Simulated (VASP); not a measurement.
Here is a VASP 6.6.1 calculation.

The input INCAR:

```
PREC     = Accurate       # precision mode
ENCUT    = 500            # plane-wave cutoff, eV
EDIFF    = 1E-6           # SCF threshold, eV
ISMEAR   = 0              # smearing method
SIGMA    = 0.2            # smearing width, eV
LREAL    = False          # projectors in reciprocal space
LASPH    = True           # aspherical terms in the spheres
NELM     = 120            # most SCF steps
ALGO     = Normal         # electronic algorithm
ISIF     = 2              # what is computed and relaxed
LWAVE    = False          # write WAVECAR
LCHARG   = False          # write CHGCAR
GGA      = PE             # functional
NBANDS   = 26             # bands
GGA_COMPAT= False
```

KPOINTS

```
regular mesh
0
Gamma
  4 4 3
```

POSCAR

```
Si7B
1.0
    5.0819064134      0.0000000000      0.0000000000
   -2.5409532067      4.4010600536      0.0000000000
    0.0000000000      0.0000000000      6.3488821552
Si B
7 1
Direct
    0.5035675496      0.4964324504      0.3075691757
    0.5035675496      0.0071350993      0.3075691757
    0.9928649007      0.4964324504      0.3075691757
    0.5035675496      0.4964324504      0.6924308243
    0.5035675496      0.0071350993      0.6924308243
    0.9928649007      0.4964324504      0.6924308243
    0.3333333333      0.6666666667      0.0000000000
    0.0000000000      0.0000000000      0.5000000000
```

Potentials or basis: VASP PAW PBE potentials, release 64 (Si, B).

The run is started by

```bash
$ cat potpaw_PBE.64/Si/POTCAR potpaw_PBE.64/B/POTCAR > POTCAR
$ mpirun -np 1 vasp_std > vasp.out
```

**Question.** Predict the pressure.

**Answer.** -0.2 GPa.

**Question.** Estimate the band gap on the k mesh.

**Answer.** Zero (an odd number of electrons rules out a gap without spin polarisation).

Forces in eV/Å, atoms in the order of the input:
```
Si  -0.010  0.006  0.042
Si   0.000 -0.012  0.042
Si   0.010  0.006  0.042
Si  -0.010  0.006 -0.042
Si   0.000 -0.012 -0.042
Si   0.010  0.006 -0.042
Si   0.000  0.000  0.000
B    0.000  0.000  0.000
```

Caveat: an odd number of electrons without spin polarisation forces a metal; a magnetic or distorted state may lie lower.

Cost: the PBE single point behind this (8 atoms in its input) needed 29 s on one MPI rank of Intel Xeon 8481C. The host was shared, so the time is rough.
